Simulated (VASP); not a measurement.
Write the native input for VASP 6.6.1 that does the following.

```
Task                   : single point
Functional             : LDA
Potentials or basis    : VASP PAW LDA potentials, release 64 (Cu, In_d)
Cutoff                 : 600 eV
k mesh                 : 5 × 5 × 5
Occupations            : fermi-dirac, width 0.1 eV
Spin                   : no spin polarisation
Dipole correction      : no
Further INCAR settings : ALGO = Normal; EDIFF = 1e-06; NBANDS = 33
```

The structure of In3Cu lies in POSCAR:

```
In3Cu
1.0
    4.7669302875      0.0000000000      0.0000000000
    0.0000000000      4.7669302875      0.0000000000
    0.0000000000      0.0000000000      4.7669302875
Cu In
1 3
Direct
    0.0000000000      0.0000000000      0.0000000000
    0.5000000000      0.0000000000      0.0000000000
    0.0000000000      0.0000000000      0.5000000000
    0.0000000000      0.5000000000      0.0000000000
```

The input as run:

INCAR

```
PREC = Accurate ; ENCUT = 600
EDIFF = 1E-6 ; ISMEAR = -1
SIGMA = 0.1 ; LREAL = F
LASPH = T ; NELM = 120
ALGO = Normal ; ISIF = 2
LWAVE = F ; LCHARG = T
GGA = CA ; LELF = T
LVHAR = T ; NBANDS = 33
GGA_COMPAT = F
```

KPOINTS

```
Automatic mesh
0
Gamma
  5 5 5
```

Potentials or basis: VASP PAW LDA potentials, release 64 (Cu, In_d).

Run with:

```sh
$ cat potpaw_LDA.64/Cu/POTCAR potpaw_LDA.64/In_d/POTCAR > POTCAR
$ mpirun -np 1 vasp_std > vasp.out
```

It gave:

| Item | Value |
| --- | --- |
| Pressure | 5.1 GPa |
| Band gap on the k mesh | zero (bands 25 and 26 overlap by 2.47 eV) |

Caveat: the cell stands under pressure; spin-orbit coupling is left out, which moves the levels of the heavy elements.

It took 62 s on 1 thread of AMD EPYC (Zen 3), with other jobs on the host, peak memory 0.18 GiB.
